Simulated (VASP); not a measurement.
A run of VASP 6.6.1 is set up as follows.

INCAR

```
SYSTEM = ZnH5
PREC     = Accurate       ! precision mode
ENCUT    = 520            ! plane-wave cutoff, eV
EDIFF    = 1E-6           ! SCF threshold, eV
ISMEAR   = 0              ! smearing method
SIGMA    = 0.1            ! smearing width, eV
LREAL    = .FALSE.        ! projectors in reciprocal space
LASPH    = .TRUE.         ! aspherical terms in the spheres
NELM     = 60             ! most SCF steps
ALGO     = Normal         ! electronic algorithm
ISIF     = 2              ! what is computed and relaxed
LWAVE    = .FALSE.        ! write WAVECAR
LCHARG   = .TRUE.         ! write CHGCAR
GGA      = PE             ! functional
LELF     = .TRUE.         ! ELF
LVHAR    = .TRUE.       
NBANDS   = 18             ! bands
```

The input KPOINTS:

```
Automatic mesh
0
G
  6 6 6
  0 0 0
```

File POSCAR:

```
ZnH5
1.0
   -2.2742041800      2.2742041800      2.3954259700
    2.2742041800     -2.2742041800      2.3954259700
    2.2742041800      2.2742041800     -2.3954259700
Zn H
1 5
Direct
    0.5000000000      0.5000000000      0.0000000000
    0.0000000000      0.7081557800      0.7081557800
    0.0000000000      0.2918442200      0.2918442200
    0.2918442200      0.0000000000      0.2918442200
    0.7081557800      0.0000000000      0.7081557800
    0.0000000000      0.0000000000      0.0000000000
```

Potentials or basis: VASP PAW PBE potentials, release 64 (Zn, H).

Command:

```sh
$ cat potpaw_PBE.64/Zn/POTCAR potpaw_PBE.64/H/POTCAR > POTCAR
$ mpirun -np 1 vasp_std > vasp.out
```

**Question.** Predict the band gap on the k mesh.

**Answer.** Zero (an odd number of electrons rules out a gap without spin polarisation).

**Question.** Predict the largest force.

**Answer.** 0.053 eV/Å.

Stress tensor (GPa, compression positive):
```
-17.90   0.00   0.00
  0.00 -17.90   0.00
  0.00   0.00   0.02
```

Caveat: the stress differs along the axes, from -18 to 0 GPa; an odd number of electrons without spin polarisation forces a metal; a magnetic or distorted state may lie lower.

Cost: the PBE single point behind this (6 atoms in its input) took 40 s of wall time on one MPI rank of Intel Xeon 8259CL. The host was shared with other jobs, which can slow a run.
